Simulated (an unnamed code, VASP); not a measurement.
## One calculation of Ti3H, two programs

Contents of INCAR:

```
SYSTEM = Ti3H
PREC = Accurate ; ENCUT = 520
EDIFF = 1E-7 ; ISMEAR = 0
SIGMA = 0.1 ; LREAL = .FALSE.
LASPH = .TRUE. ; NELM = 60
ALGO = Normal ; ISIF = 2
LWAVE = .FALSE. ; LCHARG = .TRUE.
LDIPOL = .TRUE. ; IDIPOL = 3
DIPOL = 0.5 0.5 0.330 ; GGA = PE
LELF = .TRUE. ; LVHAR = .TRUE.
LVACPOTAV = .TRUE. ; NBANDS = 26
```

KPOINTS

```
regular mesh
0
G
  10 10 1
  0 0 0
```

The input POSCAR:

```
Ti3H
1.0
    2.8193504947      0.0000000000      0.0000000000
   -0.9397834982      2.6581091378      0.0000000000
    0.0000000000      0.0000000000     21.3259744853
Ti H
3 1
Direct
    0.5000000000      0.5000000000      0.1875646997
    0.0000000000      0.0000000000      0.2892724347
    0.5000000000      0.5000000000      0.3904147260
    0.5000000000      0.5000000000      0.4518421651
```

Input for the unnamed code:

```yaml
crystal:
  lattice:
    - [2.8193504947, 0.0, 0.0]
    - [-0.9397834982, 2.6581091378, 0.0]
    - [0.0, 0.0, 21.3259744853]
  atoms:
    - { symbol: Ti, position: [0.5, 0.5, 0.1875646997] }
    - { symbol: Ti, position: [0.0, 0.0, 0.2892724347] }
    - { symbol: Ti, position: [0.5, 0.5, 0.390414726] }
    - { symbol: H, position: [0.5, 0.5, 0.4518421651] }
basis:
  ecutwfc: 420
kpoints:
  mp_grid: { grid: [10, 10, 1] }
hamiltonian:
  xc: pbe
scf:
  occupations: { method: gaussian, width: 0.1 }
output:
  forces: true
  eigenvalues: true
efield:
  axis: 3
  dipole_correction: true
  ramp_width: 0.04
```

Alike in both runs: task single point; functional PBE; k mesh 10 × 10 × 1; occupations gaussian, width 0.1 eV; no spin polarisation.

```csv
,VASP,unnamed code
version,VASP 6.6.1,unnamed code
potentials or method,"VASP PAW PBE potentials, release 64 (Ti_sv, H)","scalar-relativistic, plane waves, PAW"
plane-wave cutoff (eV),520,420
valence electrons in the cell,37,37
```

The unnamed code gave:

| Property | Result |
| --- | --- |
| gap on the k mesh at the Fermi level (eV) | none |
| rms of the force components (eV/Å) | 3.645 |
| work function, face that differs most (eV) | 5.95 |

Which values does VASP return?

gap on the k mesh at the Fermi level (eV): none; rms of the force components (eV/Å): 3.652; work function, face that differs most (eV): 5.94.

Atom by atom the forces differ by 0.010 eV/Å (rms over components). A gap of «none» marks a metal or a gap that the smearing closes.

Time and hardware:

|  | unnamed code | VASP |
| --- | --- | --- |
| wall time | 6.6 s | not given |
| run on | 1 thread | 1 core |
| processor | Intel Xeon Platinum 8488C (Sapphire Rapids) | AMD EPYC 7R13 (Zen 3) |
| launch command | `dft run input.yaml --threads 1 --pin off --max-ram 3072MiB --backend cpu --events-out ev --progress --plain --runs-dir out` | `mpirun -np 1 vasp_std > vasp.out` |

Each time is that of a single run on a host shared with other jobs, which can slow it. A run may also have computed things that aren't shown. The unnamed code was a development build.
